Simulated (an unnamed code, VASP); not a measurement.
Two plane-wave programs on Zr2TiB2

Contents of INCAR:

```
SYSTEM = Zr2TiB2
PREC = Accurate
ENCUT = 600
EDIFF = 1E-6
ISMEAR = 0
SIGMA = 0.1
LREAL = .False.
LASPH = .True.
NELM = 60
ALGO = Normal
ISIF = 3
LWAVE = .False.
LCHARG = .False.
GGA = PE
IBRION = 2
NSW = 90
EDIFFG = -0.04
```

Contents of KPOINTS:

```
Automatic mesh
0
Gamma
  6 6 6
  0 0 0
```

File POSCAR:

```
Zr2TiB2
1.0
   -1.9225543200      1.9225543200      4.4012053300
    1.9225543200     -1.9225543200      4.4012053300
    1.9225543200      1.9225543200     -4.4012053300
Zr Ti B
2 1 2
Direct
    0.3672465400      0.3672465400      0.0000000000
    0.6327534600      0.6327534600      0.0000000000
    0.0000000000      0.0000000000      0.0000000000
    0.2500000000      0.7500000000      0.5000000000
    0.7500000000      0.2500000000      0.5000000000
```

Input for the unnamed code:

```yaml
crystal:
  lattice:
    - [-1.92255432, 1.92255432, 4.40120533]
    - [1.92255432, -1.92255432, 4.40120533]
    - [1.92255432, 1.92255432, -4.40120533]
  atoms:
    - { symbol: Zr, position: [0.36724654, 0.36724654, 0.0] }
    - { symbol: Zr, position: [0.63275346, 0.63275346, 0.0] }
    - { symbol: Ti, position: [0.0, 0.0, 0.0] }
    - { symbol: B, position: [0.25, 0.75, 0.5] }
    - { symbol: B, position: [0.75, 0.25, 0.5] }
basis:
  ecutwfc: 420
kpoints:
  mp_grid: { grid: [6, 6, 6] }
hamiltonian:
  xc: pbe
scf:
  occupations: { method: gaussian, width: 0.1 }
  lower_state_search: "off"
output:
  forces: true
  stress: true
  eigenvalues: true
relax:
  adjacent_minimum: "off"
  f_tol: 0.04
  max_steps: 70
  cell: { stress_tol: 0.4 }
```

Change from the starting cell: species swapped into the YSi2Ru2 type (I4/mmm, No. 139).

Alike in both runs: task relaxation of cell and atoms; functional PBE; k mesh 6 × 6 × 6; occupations gaussian, width 0.1 eV; no spin polarisation.

|  | VASP | unnamed code |
| --- | --- | --- |
| version | VASP 6.6.1 | unnamed code |
| potentials or method | VASP PAW PBE potentials, release 64 (Zr_sv, Ti_sv, B), cutoff 600 eV | scalar-relativistic, plane waves, PAW |
| valence electrons in the cell | 42 | 42 |

VASP gave:

- gap on the k mesh at the Fermi level, each at its own relaxed structure (eV): none
- relaxed volume (Å³/atom): 16.93
- relaxed cell length with the largest relative difference (Å): 5.310

Q: What did the unnamed code give for the same quantities?

A: gap on the k mesh at the Fermi level, each at its own relaxed structure (eV): none; relaxed volume (Å³/atom): 16.92; relaxed cell length with the largest relative difference (Å): 5.311.

A gap of «none» marks a metal or a gap that the smearing closes.

The k mesh is coarse, so the values compare programs but aren't converged. Noted on VASP's run: the volume moved by over 15 %.

Run times:

- unnamed code: 39 s of wall time on 1 thread of an Arm Neoverse V2, started by `dft run input.yaml --threads 1 --pin off --max-ram 2560MiB --backend cpu --events-out ev --progress --plain --runs-dir out`.

Each time is that of a single run on a host shared with other jobs, which can slow it. The unnamed code's time covers its whole relaxation, of 12 steps. The unnamed code was a development build.
